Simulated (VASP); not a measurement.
# HfN in VASP: single point with PBE

Aim: the single point of HfN with PBE.

Program: VASP 6.6.1. These are calculated values, not measurements. Logs are shortened: lines on timing, memory, paths and dates and some standing lists are left out, and cuts for length are marked.

### 1 The cell of the first run

The cell holds a slab with vacuum, 22 atoms: a = 3.216 Å, b = 7.877 Å, c = 24.283 Å, α = 90.00°, β = 90.00°, γ = 90.00°.

### 2 Single point, PBE

INCAR reads:

```
SYSTEM = HfN
PREC = Accurate ; ENCUT = 520
EDIFF = 1E-7 ; ISMEAR = 0
SIGMA = 0.1 ; LREAL = Auto
LASPH = .True. ; NELM = 80
ALGO = Normal ; ISIF = 2
LWAVE = .False. ; LCHARG = .True.
LDIPOL = .True. ; IDIPOL = 3
DIPOL = 0.5 0.5 0.500 ; GGA = PE
LELF = .True. ; LVHAR = .True.
LVACPOTAV = .True. ; NBANDS = 100
```

KPOINTS reads:

```
regular mesh
0
Gamma
  11 5 1
  0 0 0
```

POSCAR reads:

```
HfN
1.0
    3.2157753977      0.0000000000      0.0000000000
    0.0000000000      7.8770088516      0.0000000000
    0.0000000000      0.0000000000     24.2831439574
Hf N
11 11
Direct
    0.5000000000      0.1663287071      0.3156874798
    0.0000000000      0.8184386495      0.3410752502
    0.5000000000      0.4972531083      0.3800197075
    0.0000000000      0.1686406413      0.4258455415
    0.5000000000      0.8390486144      0.4599040526
    0.0000000000      0.4999999976      0.5000000023
    0.5000000000      0.1609513841      0.5400959498
    0.0000000000      0.8313593650      0.5741544621
    0.5000000000      0.5027468979      0.6199802916
    0.0000000000      0.1815613532      0.6589247399
    0.5000000000      0.8336712989      0.6843125168
    0.5000000000      0.6777545551      0.3179340401
    0.0000000000      0.3275530660      0.3475217728
    0.5000000000      0.0036869415      0.3852664420
    0.0000000000      0.6691632709      0.4224045405
    0.5000000000      0.3358408177      0.4631481558
    0.0000000000      0.0000000040      0.5000000015
    0.5000000000      0.6641591802      0.5368518479
    0.0000000000      0.3308367269      0.5775954642
    0.5000000000     -0.0036869241      0.6147335568
    0.0000000000      0.6724469196      0.6524782296
    0.5000000000      0.3222454248      0.6820659547
```

Potentials or basis: VASP PAW PBE potentials, release 64 (Hf_pv, N).

Command:

```sh
$ cat potpaw_PBE.64/Hf_pv/POTCAR potpaw_PBE.64/N/POTCAR > POTCAR
$ mpirun -np 1 vasp_std > vasp.out
```

OUTCAR:

```text
SYSTEM = HfN
   PREC = Accurate
   ENCUT = 520
   EDIFF = 1E-7
   ISMEAR = 0
   LREAL = Auto
   LASPH = .True.
   NELM = 80
   ISIF = 2
   GGA = PE

 ion  position               nearest neighbor table
   1  0.500  0.166  0.316-  14 2.12  13 2.19  13 2.19   3 3.04   4 3.12   4 3.12   2 3.24   2 3.24

   2  0.000  0.818  0.341-  12 2.03  12 2.03  15 2.30  14 2.42  14 2.42   3 3.14   3 3.14   1 3.24
                             1 3.24   5 3.31   5 3.31   4 3.44
   3  0.500  0.497  0.380-  12 2.07  13 2.23  13 2.23  15 2.34  15 2.34  16 2.39   1 3.04   2 3.14
                             2 3.14   4 3.24   4 3.24   5 3.32   6 3.33   6 3.33
   4  0.000  0.169  0.426-  17 2.24  16 2.27  16 2.27  13 2.28  14 2.29  14 2.29   1 3.12   1 3.12
                             5 3.16   5 3.16   6 3.17   7 3.21   7 3.21   3 3.24   3 3.24   2 3.44
   5  0.500  0.839  0.460-  14 2.23  17 2.27  17 2.27  15 2.28  15 2.28  18 2.32   4 3.16   4 3.16
                             7 3.20   8 3.21   8 3.21   6 3.27   6 3.27   2 3.31   2 3.31   3 3.32
   6  0.000  0.500  0.500-  16 2.25  16 2.25  18 2.25  18 2.25  19 2.31  15 2.31   4 3.17   8 3.17
                             7 3.27   7 3.27   5 3.27   5 3.27   9 3.33   9 3.33   3 3.33   3 3.33
   7  0.500  0.161  0.540-  20 2.23  17 2.27  17 2.27  19 2.28  19 2.28  16 2.32   8 3.16   8 3.16
                             5 3.20   4 3.21   4 3.21   6 3.27   6 3.27  10 3.31  10 3.31   9 3.32
   8  0.000  0.831  0.574-  17 2.24  18 2.27  18 2.27  21 2.28  20 2.29  20 2.29  11 3.12  11 3.12
                             7 3.16   7 3.16   6 3.17   5 3.21   5 3.21   9 3.24   9 3.24  10 3.44
   9  0.500  0.503  0.620-  22 2.07  21 2.23  21 2.23  19 2.34  19 2.34  18 2.39  11 3.04  10 3.14
                            10 3.14   8 3.24   8 3.24   7 3.32   6 3.33   6 3.33
  10  0.000  0.182  0.659-  22 2.03  22 2.03  19 2.30  20 2.42  20 2.42   9 3.14   9 3.14  11 3.24
                            11 3.24   7 3.31   7 3.31   8 3.44
  11  0.500  0.834  0.684-  20 2.12  21 2.19  21 2.19   9 3.04   8 3.12   8 3.12  10 3.24  10 3.24

  12  0.500  0.678  0.318-   2 2.03   2 2.03   3 2.07
  13  0.000  0.328  0.348-   1 2.19   1 2.19   3 2.23   3 2.23   4 2.28
  14  0.500  0.004  0.385-   1 2.12   5 2.23   4 2.29   4 2.29   2 2.42   2 2.42
  15  0.000  0.669  0.422-   5 2.28   5 2.28   2 2.30   6 2.31   3 2.34   3 2.34
  16  0.500  0.336  0.463-   6 2.25   6 2.25   4 2.27   4 2.27   7 2.32   3 2.39
  17  0.000  0.000  0.500-   4 2.24   8 2.24   7 2.27   7 2.27   5 2.27   5 2.27
  18  0.500  0.664  0.537-   6 2.25   6 2.25   8 2.27   8 2.27   5 2.32   9 2.39
  19  0.000  0.331  0.578-   7 2.28   7 2.28  10 2.30   6 2.31   9 2.34   9 2.34
  20  0.500  0.996  0.615-  11 2.12   7 2.23   8 2.29   8 2.29  10 2.42  10 2.42
  21  0.000  0.672  0.652-  11 2.19  11 2.19   9 2.23   9 2.23   8 2.28
  22  0.500  0.322  0.682-  10 2.03  10 2.03   9 2.07

  LATTYP: Found a simple orthorhombic cell.
 ALAT       =     3.2157753977
 B/A-ratio  =     2.4494897427
 C/A-ratio  =     7.5512562148

  Lattice vectors:

 A1 = (   3.2157753977,   0.0000000000,   0.0000000000)
 A2 = (   0.0000000000,   7.8770088516,   0.0000000000)
 A3 = (   0.0000000000,   0.0000000000,  24.2831439574)

Analysis of symmetry for initial positions (statically):
=====================================================================
 Subroutine PRICEL returns:
 Original cell was already a primitive cell.

 Routine SETGRP: Setting up the symmetry group for a
 simple orthorhombic supercell.

 Subroutine GETGRP returns: Found  4 space group operations
 (whereof  4 operations were pure point group operations)
 out of a pool of  8 trial point group operations.

The static configuration has the point symmetry C_2h.

Analysis of symmetry for dynamics (positions and initial velocities):
=====================================================================
 Subroutine PRICEL returns:
 Original cell was already a primitive cell.

 Routine SETGRP: Setting up the symmetry group for a
 simple orthorhombic supercell.

 Subroutine GETGRP returns: Found  4 space group operations
 (whereof  4 operations were pure point group operations)
 out of a pool of  8 trial point group operations.

The dynamic configuration has the point symmetry C_2h.

 Subroutine INISYM returns: Found  4 space group operations
 (whereof  4 operations are pure point group operations),
 and found     1 'primitive' translations

----------------------------------------------------------------------------------------

                                     Primitive cell

  volume of cell :     615.1088

  direct lattice vectors                    reciprocal lattice vectors
     3.215775398  0.000000000  0.000000000     0.310966991  0.000000000  0.000000000
     0.000000000  7.877008852  0.000000000     0.000000000  0.126951743  0.000000000
     0.000000000  0.000000000 24.283143957     0.000000000  0.000000000  0.041180829

  length of vectors
     3.215775398  7.877008852 24.283143957     0.310966991  0.126951743  0.041180829

  position of ions in fractional coordinates (direct lattice)
     0.500000000  0.166328707  0.315687480
     0.000000000  0.818438650  0.341075250
     0.500000000  0.497253108  0.380019707
     0.000000000  0.168640641  0.425845542
     0.500000000  0.839048614  0.459904053
     0.000000000  0.499999998  0.500000002
[... 14 lines left out ...]
     0.000000000  0.672446920  0.652478230
     0.500000000  0.322245425  0.682065955

  ion indices of the primitive-cell ions
   primitive index   ion index
                 1           1
                 2           2
                 3           3
                 4           4
                 5           5
                 6           6
[... 14 lines left out ...]
                21          21
                22          22

----------------------------------------------------------------------------------------

 KPOINTS: regular mesh

Automatic generation of k-mesh.
 Grid dimensions read from file:
 generate k-points for:   11    5    1

 Generating k-lattice:

  Cartesian coordinates                     Fractional coordinates (reciprocal lattice)
     0.028269726  0.000000000  0.000000000     0.090909091  0.000000000  0.000000000
     0.000000000  0.025390349  0.000000000     0.000000000  0.200000000  0.000000000
     0.000000000  0.000000000  0.041180829     0.000000000  0.000000000  1.000000000

  Length of vectors
     0.028269726  0.025390349  0.041180829

  Shift w.r.t. Gamma in fractional coordinates (k-lattice)
     0.000000000  0.000000000  0.000000000

 Subroutine IBZKPT returns following result:
 ===========================================

 Found     18 irreducible k-points:

 Following reciprocal coordinates:
            Coordinates               Weight
  0.000000  0.000000  0.000000      1.000000
  0.090909  0.000000  0.000000      2.000000
  0.181818  0.000000  0.000000      2.000000
  0.272727  0.000000  0.000000      2.000000
  0.363636  0.000000  0.000000      2.000000
  0.454545  0.000000  0.000000      2.000000
[... 10 lines left out ...]
  0.363636  0.400000  0.000000      4.000000
  0.454545  0.400000  0.000000      4.000000
   k-points           NKPTS =     18   k-points in BZ     NKDIM =     18   number of bands    NBANDS=    100
   number of dos      NEDOS =    301   number of ions     NIONS =     22
   total plane-waves  NPLWV = 276480
   dimension x,y,z NGX =    24 NGY =   60 NGZ =  192
   dimension x,y,z NGXF=    48 NGYF=  120 NGZF=  384
   ions per type =              11  11
   NGX,Y,Z   is equivalent  to a cutoff of  12.41, 12.66, 13.14 a.u.
   NGXF,Y,Z  is equivalent  to a cutoff of  24.81, 25.33, 26.29 a.u.
 SYSTEM =  HfN
   PREC   = accura    normal or accurate (medium, high low for compatibility)
   ISTART =      0    job   : 0-new  1-cont  2-samecut
   ICHARG =      2    charge: 1-file 2-atom 10-const
   ISPIN  =      1    spin polarized calculation?
   LNONCOLLINEAR =      F non collinear calculations
   LSORBIT =      F    spin-orbit coupling
   LASPH  =      T    aspherical Exc in radial PAW
   ENCUT  =  520.0 eV  38.22 Ry    6.18 a.u.   5.98 14.65 45.15*2*pi/ulx,y,z
   NELM   =     80;   NELMIN=  2; NELMDL= -5     # of ELM steps
   EDIFF  = 0.1E-06   stopping-criterion for ELM
   LREAL  =      T    real-space projection
   EDIFFG = 0.1E-05   stopping-criterion for IOM
   NSW    =      0    number of steps for IOM
   IBRION =     -1    ionic relax: 0-MD 1-quasi-New 2-CG
   NFREE  =      0    steps in history (QN), initial steepest desc. (CG)
   ISIF   =      2    stress and relaxation
   ISYM   =      2    0-nonsym 1-usesym 2-fastsym
   POTIM  = 0.5000    time-step for ionic-motion
   TEBEG  =    0.0;   TEEND  =   0.0 temperature during run
   PSTRESS=    0.0 pullay stress
   NELECT =     165.0000    total number of electrons
   NUPDOWN=      -1.0000    fix difference up-down
   EMIN   =  10.00;   EMAX   =-10.00  energy-range for DOS
   EFERMI =   0.00;   METHOD = LEGACY
   ISMEAR =     0;   SIGMA  =   0.10  broadening in eV -4-tet -1-fermi 0-gaus
   EFERMI_NEDOS =   21; number of points for ismear=-14 and -15
   IALGO  =     38    algorithm
   IMIX   =      4    mixing-type and parameters
     AMIX     =   0.40;   BMIX     =  1.00
     AMIX_MAG =   1.60;   BMIX_MAG =  1.00
  volume/ion in A,a.u.               =      27.96       188.68
  Fermi-wavevector in a.u.,A,eV,Ry     =   1.055809  1.995190 15.166868  1.114733
  Thomas-Fermi vector in A             =   2.191022
   LORBIT       =      0    0 simple, 1 ext, 2 COOP (PROOUT), +10 PAW based schemes
   GGA     = PE    functional components
   LHFCALC =     F    Hartree Fock is set to
   AEXX    =    0.0000 exact exchange contribution
   IVDW    =     0    specifies the selected vdW correction
   LEPSILON=     F    determine dielectric tensor
   LRPA    =     F    only Hartree local field effects (RPA)
 non-spin polarized calculation
 Gauss-broadening in eV      SIGMA  =   0.10
  energy-cutoff  :      520.00
  volume of cell :      615.11
 maximum number of plane-waves:     16621
 NGX is ok and might be reduce to    24
   NGX = 11   NGY = 29   NGZ = 91

 dipolmoment           0.000000      0.000000     -0.000000 electrons x Angstroem

 number of electron     165.0000004 magnetization

 dipolmoment           0.000000      0.000000      0.000000 electrons x Angstroem

 Free energy of the ion-electron system (eV)
  ---------------------------------------------------
  ext. energy  EPLUGINS =         0.00000000
  ---------------------------------------------------
  free energy    TOTEN  =      -231.71335904 eV

  energy without entropy =     -231.66353838  energy(sigma->0) =     -231.68844871

 E-fermi :   1.0682     XC(G=0):  -6.2027

 val. band max:        1.0657384419   @ k =   0.0909   0.2000   0.0000
 cond. band min:       1.0696785794   @ k =   0.3636   0.4000   0.0000
 fundamental gap:      0.0039401375
 Fermi energy:         1.0682173465

 k-point     1 :       0.0000    0.0000    0.0000
  band No.  band energies     occupation
      1     -30.8295      2.00000
      2     -30.8026      2.00000
      3     -30.7658      2.00000
      4     -30.7220      2.00000
      5     -30.6913      2.00000
      6     -30.6130      2.00000
[... 86 lines left out ...]
     93       2.9304      0.00000
     94       3.2053      0.00000

 k-point     2 :       0.0909    0.0000    0.0000
  band No.  band energies     occupation
      1     -30.8181      2.00000
      2     -30.7896      2.00000
      3     -30.7559      2.00000
      4     -30.7159      2.00000
      5     -30.6848      2.00000
      6     -30.6112      2.00000
[... 1638 lines left out ...]
     93       3.6844      0.00000
     94       3.9481      0.00000
 [bands above 94 left out]

------------------------ aborting loop because EDIFF is reached ----------------------------------------

  FORCE on cell =-STRESS in cart. coord.  units (eV):
  Direction    XX          YY          ZZ          XY          YZ          ZX
  --------------------------------------------------------------------------------------
  -------------------------------------------------------------------------------------
  Total       -5.6550702     -1.6049097     -3.0627182      0.0000000     -0.1448083      0.0000000
  in kB      -14.7297925     -4.1803172     -7.9774790      0.0000000     -0.3771830      0.0000000
  external PRESSURE =      -8.9625296 kB  Pullay stress =       0.0000000 kB

 VOLUME and BASIS-vectors are now :
 -----------------------------------------------------------------------------
  energy-cutoff  :      520.00
  volume of cell :      615.11
      direct lattice vectors                 reciprocal lattice vectors
     3.215775398  0.000000000  0.000000000     0.310966991  0.000000000  0.000000000
     0.000000000  7.877008852  0.000000000     0.000000000  0.126951743  0.000000000
     0.000000000  0.000000000 24.283143957     0.000000000  0.000000000  0.041180829

 POSITION                                       TOTAL-FORCE (eV/Angst)
 -----------------------------------------------------------------------------------
      1.60789      1.31017      7.66588        -0.000000      0.042044      0.124270
      0.00000      6.44685      8.28238        -0.000000     -0.052161      0.060429
      1.60789      3.91687      9.22807        -0.000000      0.007616     -0.007724
      0.00000      1.32838     10.34087        -0.000000     -0.008266     -0.009037
      1.60789      6.60919     11.16792        -0.000000      0.009941      0.013086
      0.00000      3.93850     12.14157        -0.000000     -0.000000     -0.000000
[... 14 lines left out ...]
      0.00000      5.29687     15.84422        -0.000000      0.032789     -0.055063
      1.60789      2.53833     16.56271        -0.000000     -0.035444     -0.100637
 -----------------------------------------------------------------------------------
    total drift:                                0.000000      0.000072     -0.000039

  FREE ENERGIE OF THE ION-ELECTRON SYSTEM (eV)
  ---------------------------------------------------
  free  energy   TOTEN  =      -231.7133590394 eV

  energy  without entropy=     -231.6635383827  energy(sigma->0) =     -231.68844871

 vacuum level on the upper side and lower side of the slab         5.013         5.013
```

Run time: 36 min. Hardware: 1 thread of AMD EPYC 9R45 (Zen 5), shared host; peak memory 0.98 GiB.

What came out:

- Free energy: -231.7134 eV
- Largest force: 0.131 eV/Å
- Band gap on the k mesh: zero (an odd number of electrons rules out a gap without spin polarisation)

Forces on the atoms (eV/Å):
```
Hf   0.000  0.042  0.124
Hf   0.000 -0.052  0.060
Hf   0.000  0.008 -0.008
Hf   0.000 -0.008 -0.009
Hf   0.000  0.010  0.013
Hf   0.000  0.000  0.000
Hf   0.000 -0.010 -0.013
Hf   0.000  0.008  0.009
Hf   0.000 -0.008  0.008
Hf   0.000  0.052 -0.060
Hf   0.000 -0.042 -0.124
N    0.000  0.035  0.101
N    0.000 -0.033  0.055
N    0.000  0.015  0.010
N    0.000 -0.004 -0.003
N    0.000 -0.006  0.007
N    0.000  0.000  0.000
N    0.000  0.006 -0.007
N    0.000  0.004  0.003
N    0.000 -0.015 -0.010
N    0.000  0.033 -0.055
N    0.000 -0.035 -0.101
```

Levels at points of the mesh, in eV from the Fermi level:
```tsv
k point	band 78	band 79	band 80	band 81	band 82	band 83	band 84	band 85	band 86	band 87
(0.00, 0.00, 0.00)	-2.32	-1.24	-1.08	-0.75	-0.44	-0.15	0.26	0.39	0.47	0.47
```

Caveat: spin-orbit coupling is left out, which moves the levels of the heavy elements.
